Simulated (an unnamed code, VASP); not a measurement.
# Two plane-wave programs on Ga2PN

```
N P Ga
1.0
     1.79576    1.03679    5.93086
    -1.79576    1.03679    5.93086
     0.00000   -2.07357    5.93086
N P Ga
1 1 2
Direct
  0.00071 0.00071 0.00071
  0.50122 0.50122 0.50122
  0.63539 0.63539 0.63539
  0.11268 0.11268 0.11268
```

Alike in both runs: task single point; functional r2SCAN; k mesh 8 × 8 × 8; occupations fermi-dirac, width 0.02 eV; no spin polarisation.

|  | VASP | unnamed code |
| --- | --- | --- |
| version | VASP 6.6.1 | unnamed code |
| potentials or method | VASP PAW PBE potentials, release 64 (N, P, Ga_d) | plane waves, PAW |
| plane-wave cutoff (eV) | 660 | 500 |
| valence electrons in the cell | 36 | 36 |

|  | VASP | unnamed code | unnamed code less VASP |
| --- | --- | --- | --- |
| pressure (GPa) | -6.1 | -6.2 | -0.15 |
| traceless stress, the component that is largest in VASP (GPa) | -0.54 | -0.63 | -0.085 |
| rms of the force components (eV/Å) | 0.094 | 0.096 | +0.0015 |

VASP's potentials were made for PBE, not for r2SCAN. Atom by atom the forces differ by 0.020 eV/Å (rms over components).

How long it took:

- unnamed code: 15 s of wall time on 2 threads of an Arm Neoverse V1, started by `dft run input.yaml --threads 2 --pin off --max-ram 2764MiB --backend cpu --events-out ev --progress --plain --runs-dir out`.

Each run was timed once on a host shared with other jobs, which can slow it. A run may also have computed things that aren't shown. The unnamed code was a development build. These times show the scale of the cost.
